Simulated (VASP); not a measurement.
# CoSi (zincblende type) (F-43m) in VASP: further runs

The runs below take CoSi (zincblende type) through single point, relaxation of cell and atoms, with PBE.

All numbers are computed with VASP 6.6.1; they aren't measurements. Logs are shortened: lines on timing, memory, paths and dates and some standing lists are left out, and cuts for length are marked.

## 1. The cell of the first run

The structure is cubic, space group F-43m (No. 216). Conventional cell: a = 4.178 Å, b = 4.178 Å, c = 4.178 Å, α = 90.00°, β = 90.00°, γ = 90.00°. Co (site symmetry -43m) has 4 Si at 1.81 Å within 2.4 Å. Si (site symmetry -43m) has 4 Co at 1.81 Å within 2.4 Å.

## 2. Single point, PBE

INCAR reads:

```
ALGO = Normal ; EDIFF = 1E-6
ENCUT = 520 ; GGA = PE
ISIF = 2 ; ISMEAR = -1
LASPH = True ; LCHARG = False
LREAL = False ; LWAVE = False
NBANDS = 14 ; NELM = 100
PREC = Accurate ; SIGMA = 0.05
```

KPOINTS reads:

```
k-points
0
Gamma
  15 15 15
```

POSCAR reads:

```
CoSi
1.0
    0.0000000000      2.0890972439      2.0890972439
    2.0890972439      0.0000000000      2.0890972439
    2.0890972439      2.0890972439      0.0000000000
Co Si
1 1
Direct
    0.0000000000      0.0000000000      0.0000000000
    0.2500000000      0.2500000000      0.2500000000
```

Potentials or basis: VASP PAW PBE potentials, release 64 (Co, Si).

Command:

```console
> cat potpaw_PBE.64/Co/POTCAR potpaw_PBE.64/Si/POTCAR > POTCAR
> mpirun -np 1 vasp_std > vasp.out
```

OUTCAR:

```text
EDIFF = 1E-6
   ENCUT = 520
   GGA = PE
   ISIF = 2
   ISMEAR = -1
   LASPH = True
   LREAL = False
   NELM = 100
   PREC = Accurate

 ion  position               nearest neighbor table
   1  0.000  0.000  0.000-   2 1.81   2 1.81   2 1.81   2 1.81
   2  0.250  0.250  0.250-   1 1.81   1 1.81   1 1.81   1 1.81

  LATTYP: Found a face centered cubic cell.
 ALAT       =     4.1781944878

  Lattice vectors:

 A1 = (   0.0000000000,   2.0890972439,   2.0890972439)
 A2 = (   2.0890972439,   0.0000000000,   2.0890972439)
 A3 = (   2.0890972439,   2.0890972439,   0.0000000000)

Analysis of symmetry for initial positions (statically):
=====================================================================
 Subroutine PRICEL returns:
 Original cell was already a primitive cell.

 Routine SETGRP: Setting up the symmetry group for a
 face centered cubic supercell.

 Subroutine GETGRP returns: Found 24 space group operations
 (whereof 24 operations were pure point group operations)
 out of a pool of 48 trial point group operations.

The static configuration has the point symmetry T_d .

Analysis of symmetry for dynamics (positions and initial velocities):
=====================================================================
 Subroutine PRICEL returns:
 Original cell was already a primitive cell.

 Routine SETGRP: Setting up the symmetry group for a
 face centered cubic supercell.

 Subroutine GETGRP returns: Found 24 space group operations
 (whereof 24 operations were pure point group operations)
 out of a pool of 48 trial point group operations.

The dynamic configuration has the point symmetry T_d .

 Subroutine INISYM returns: Found 24 space group operations
 (whereof 24 operations are pure point group operations),
 and found     1 'primitive' translations

----------------------------------------------------------------------------------------

                                     Primitive cell

  volume of cell :      18.2350

  direct lattice vectors                    reciprocal lattice vectors
     0.000000000  2.089097244  2.089097244    -0.239337830  0.239337830  0.239337830
     2.089097244  0.000000000  2.089097244     0.239337830 -0.239337830  0.239337830
     2.089097244  2.089097244  0.000000000     0.239337830  0.239337830 -0.239337830

  length of vectors
     2.954429655  2.954429655  2.954429655     0.414545281  0.414545281  0.414545281

  position of ions in fractional coordinates (direct lattice)
     0.000000000  0.000000000  0.000000000
     0.250000000  0.250000000  0.250000000

[... 81 lines left out ...]
   NFREE  =      0    steps in history (QN), initial steepest desc. (CG)
   ISIF   =      2    stress and relaxation
   ISYM   =      2    0-nonsym 1-usesym 2-fastsym
   POTIM  = 0.5000    time-step for ionic-motion
   TEBEG  =    0.0;   TEEND  =   0.0 temperature during run
   PSTRESS=    0.0 pullay stress
   NELECT =      13.0000    total number of electrons
   NUPDOWN=      -1.0000    fix difference up-down
   EMIN   =  10.00;   EMAX   =-10.00  energy-range for DOS
   EFERMI =   0.00;   METHOD = LEGACY
   ISMEAR =    -1;   SIGMA  =   0.05  broadening in eV -4-tet -1-fermi 0-gaus
   EFERMI_NEDOS =   21; number of points for ismear=-14 and -15
   IALGO  =     38    algorithm
   IMIX   =      4    mixing-type and parameters
     AMIX     =   0.40;   BMIX     =  1.00
     AMIX_MAG =   1.60;   BMIX_MAG =  1.00
  volume/ion in A,a.u.               =       9.12        61.53
  Fermi-wavevector in a.u.,A,eV,Ry     =   1.462471  2.763670 29.100436  2.138822
  Thomas-Fermi vector in A             =   2.578681
   LORBIT       =      0    0 simple, 1 ext, 2 COOP (PROOUT), +10 PAW based schemes
   GGA     = PE    functional components
   LHFCALC =     F    Hartree Fock is set to
   AEXX    =    0.0000 exact exchange contribution
   IVDW    =     0    specifies the selected vdW correction
   LEPSILON=     F    determine dielectric tensor
   LRPA    =     F    only Hartree local field effects (RPA)
 non-spin polarized calculation
  energy-cutoff  :      520.00
  volume of cell :       18.24
 maximum number of plane-waves:       531
 NGX is ok and might be reduce to    24
   NGX = 11   NGY = 11   NGZ = 11

 number of electron      12.9999996 magnetization

 Free energy of the ion-electron system (eV)
  ---------------------------------------------------
  ext. energy  EPLUGINS =         0.00000000
  ---------------------------------------------------
  free energy    TOTEN  =        -5.76763129 eV

  energy without entropy =       -5.76280483  energy(sigma->0) =       -5.76521806

 E-fermi :  14.5208     XC(G=0): -13.4777

 val. band max:       14.4955692164   @ k =   0.4667   0.2000   0.0667
 cond. band min:      14.5219034147   @ k =  -0.3333   0.2667   0.0000
 fundamental gap:      0.0263341984
 Fermi energy:        14.5208231876

 k-point     1 :       0.0000    0.0000    0.0000
  band No.  band energies     occupation
      1       0.4407      2.00000
      2       9.8571      2.00000
      3       9.8571      2.00000
      4       9.8571      2.00000
      5      11.6865      2.00000
      6      11.6865      2.00000
      7      23.9568      0.00000
      8      23.9568      0.00000
      9      23.9568      0.00000
     10      26.8902      0.00000
     11      26.8902      0.00000
     12      26.8902      0.00000
     13      29.4194      0.00000
     14      32.8271      0.00000
[... 377 lines left out ...]
      1       1.4728      2.00000
      2       9.4420      2.00000
      3      10.1580      2.00000
      4      10.1715      2.00000
      5      11.1507      2.00000
      6      11.9177      2.00000
      7      20.2896      0.00000
      8      21.1920      0.00000
      9      23.5291      0.00000
     10      24.5978      0.00000
     11      26.8487      0.00000
     12      29.4103      0.00000
     13      29.4343      0.00000
     14      32.5527      0.00000

 [... further k-points ...]
[... 5 lines left out ...]
  --------------------------------------------------------------------------------------
  -------------------------------------------------------------------------------------
  Total       24.3830877     24.3830877     24.3830877      0.0000000     -0.0000000     -0.0000000
  in kB     2142.3642802   2142.3642802   2142.3642802      0.0000000     -0.0000000     -0.0000000
  external PRESSURE =    2142.3642802 kB  Pullay stress =       0.0000000 kB

 VOLUME and BASIS-vectors are now :
 -----------------------------------------------------------------------------
  energy-cutoff  :      520.00
  volume of cell :       18.24
      direct lattice vectors                 reciprocal lattice vectors
     0.000000000  2.089097244  2.089097244    -0.239337830  0.239337830  0.239337830
     2.089097244  0.000000000  2.089097244     0.239337830 -0.239337830  0.239337830
     2.089097244  2.089097244  0.000000000     0.239337830  0.239337830 -0.239337830

 POSITION                                       TOTAL-FORCE (eV/Angst)
 -----------------------------------------------------------------------------------
      0.00000      0.00000      0.00000        -0.000000     -0.000000      0.000000
      1.04455      1.04455      1.04455         0.000000      0.000000     -0.000000
 -----------------------------------------------------------------------------------
    total drift:                                0.000001      0.000001      0.000001

  FREE ENERGIE OF THE ION-ELECTRON SYSTEM (eV)
  ---------------------------------------------------
  free  energy   TOTEN  =        -5.7676312855 eV

  energy  without entropy=       -5.7628048281  energy(sigma->0) =       -5.76521806
```

OSZICAR:

```text
N       E                     dE             d eps       ncg     rms          rms(c)
DAV:   1     0.596512024784E+02    0.59651E+02   -0.56330E+03  3432   0.103E+03
DAV:   2    -0.348420848483E+01   -0.63135E+02   -0.57347E+02  3732   0.204E+02
DAV:   3    -0.623947845910E+01   -0.27553E+01   -0.27346E+01  4056   0.468E+01
DAV:   4    -0.627762864409E+01   -0.38150E-01   -0.38138E-01  3974   0.518E+00
DAV:   5    -0.627867141236E+01   -0.10428E-02   -0.10427E-02  4216   0.874E-01    0.146E+01
DAV:   6    -0.612288294661E+01    0.15579E+00   -0.36746E+00  4050   0.327E+01    0.512E+00
DAV:   7    -0.586163520629E+01    0.26125E+00   -0.21410E+00  4134   0.262E+01    0.661E+00
DAV:   8    -0.576752699694E+01    0.94108E-01   -0.22011E-01  4906   0.691E+00    0.247E-01
DAV:   9    -0.576782606468E+01   -0.29907E-03   -0.88299E-03  3600   0.736E-01    0.254E-01
DAV:  10    -0.576766199583E+01    0.16407E-03   -0.21399E-04  4260   0.106E-01    0.131E-01
DAV:  11    -0.576763503004E+01    0.26966E-04   -0.52469E-05  4196   0.664E-02    0.403E-02
DAV:  12    -0.576763112264E+01    0.39074E-05   -0.78093E-06  4044   0.194E-02    0.691E-03
DAV:  13    -0.576763128547E+01   -0.16283E-06   -0.25159E-07  2118   0.544E-03
   1 F= -.57676313E+01 E0= -.57652181E+01  d E =-.482646E-02
```

Wall time 18 s (1 thread of Intel Xeon 8259CL, shared host); peak memory 0.16 GiB.

Results:

```yaml
Free_energy: -5.7676 eV
Pressure: 214.2 GPa
Band_gap_on_the_k_mesh: zero (an odd number of electrons rules out a gap without spin polarisation)
```

Caveat: the cell stands under pressure; the run has no spin polarisation. Spin polarisation is off, so any magnetic state and its effect on volume and gap are missing.

## 3. Single point, PBE

INCAR reads:

```
SYSTEM = CoSi
PREC     = Accurate       ! precision mode
ENCUT    = 520            ! plane-wave cutoff, eV
EDIFF    = 1E-6           ! SCF threshold, eV
ISMEAR   = -1             ! smearing method
SIGMA    = 0.05           ! smearing width, eV
LREAL    = .False.        ! projectors in reciprocal space
LASPH    = .True.         ! aspherical terms in the spheres
NELM     = 80             ! most SCF steps
ALGO     = Normal         ! electronic algorithm
ISIF     = 2              ! what is computed and relaxed
LWAVE    = .False.        ! write WAVECAR
LCHARG   = .True.         ! write CHGCAR
GGA      = PE             ! functional
LELF     = .True.         ! ELF
LVHAR    = .True.       
NBANDS   = 14             ! bands
```

KPOINTS reads:

```
Automatic mesh
0
Gamma
  15 15 15
  0 0 0
```

POSCAR reads:

```
CoSi
1.0
    0.0000000000      2.0897465736      2.0897465736
    2.0897465736      0.0000000000      2.0897465736
    2.0897465736      2.0897465736      0.0000000000
Co Si
1 1
Direct
    0.0000000000      0.0000000000      0.0000000000
    0.2500000000      0.2500000000      0.2500000000
```

Potentials or basis: VASP PAW PBE potentials, release 64 (Co, Si).

Command:

```console
> cat potpaw_PBE.64/Co/POTCAR potpaw_PBE.64/Si/POTCAR > POTCAR
> mpirun -np 1 vasp_std > vasp.out
```

It took 19 s on 1 thread of Intel Xeon 8259CL, shared host; peak memory 0.16 GiB.

Results (log left out):

| Quantity | Value |
| --- | --- |
| Free energy | -5.7903 eV |
| Pressure | 213.5 GPa |
| Band gap on the k mesh | zero (an odd number of electrons rules out a gap without spin polarisation) |

Levels at points of the mesh, in eV from the Fermi level:
```tsv
k point	band 4	band 5	band 6	band 7	band 8	band 9
(0.00, 0.00, 0.00)	-4.66	-2.83	-2.83	9.43	9.43	9.43
```

Caveat: the cell stands under pressure; the run has no spin polarisation. Spin polarisation is off, so any magnetic state and its effect on volume and gap are missing.

[end of part 1 of 2]
